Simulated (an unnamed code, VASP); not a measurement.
Two plane-wave programs on Ag

```xyz
4
Lattice="2.7848 0.0000 0.0000 -1.3924 2.4117 0.0000 0.0000 0.0000 9.6182" Properties=species:S:1:pos:R:3 pbc="T T T"
Ag    0.0000    1.6078    2.4046
Ag    1.3924    0.8039    7.2137
Ag    0.0000    0.0000    0.0000
Ag    0.0000    0.0000    4.8091
```

Change from the starting cell: strain -0.030 along x and y, +0.030 along z, atoms carried along.

Alike in both runs: task single point; functional PBEsol; k mesh 18 × 18 × 6; occupations gaussian, width 0.15 eV; no spin polarisation.

|  | VASP | unnamed code |
| --- | --- | --- |
| version | VASP 6.6.1 | unnamed code |
| potentials or method | VASP PAW PBE potentials, release 64 (Ag) | scalar-relativistic, plane waves, PAW |
| plane-wave cutoff (eV) | 520 | 420 |
| valence electrons in the cell | 44 | 76 |

```tsv
	VASP	unnamed code	unnamed code less VASP
gap on the k mesh at the Fermi level (eV)	none	none	-
pressure (GPa)	4.4	4.6	+0.28
traceless stress, the component that is largest in VASP (GPa)	-5.05	-5.08	-0.032
```

VASP's potentials were made for PBE, not for PBEsol. A gap of «none» marks a metal or a gap that the smearing closes. VASP's potentials hold 44 valence electrons a cell and the unnamed code's 76, so a difference there can come from the potentials and not from the codes.

Time and hardware:

|  | VASP | unnamed code |
| --- | --- | --- |
| wall time | not given | 5.7 s |
| run on | 1 core | 2 threads |
| processor | Intel Xeon 6975P-C (Granite Rapids) | Intel Xeon 6975P-C (Granite Rapids) |
| launch command | `mpirun -np 1 vasp_std > vasp.out` | `dft run input.yaml --threads 2 --pin off --max-ram 5120MiB --backend cpu --events-out ev --progress --plain --runs-dir out` |

Each time is that of a single run on a shared host, so it is rough. A run may also have computed things that aren't shown. The unnamed code was a development build.
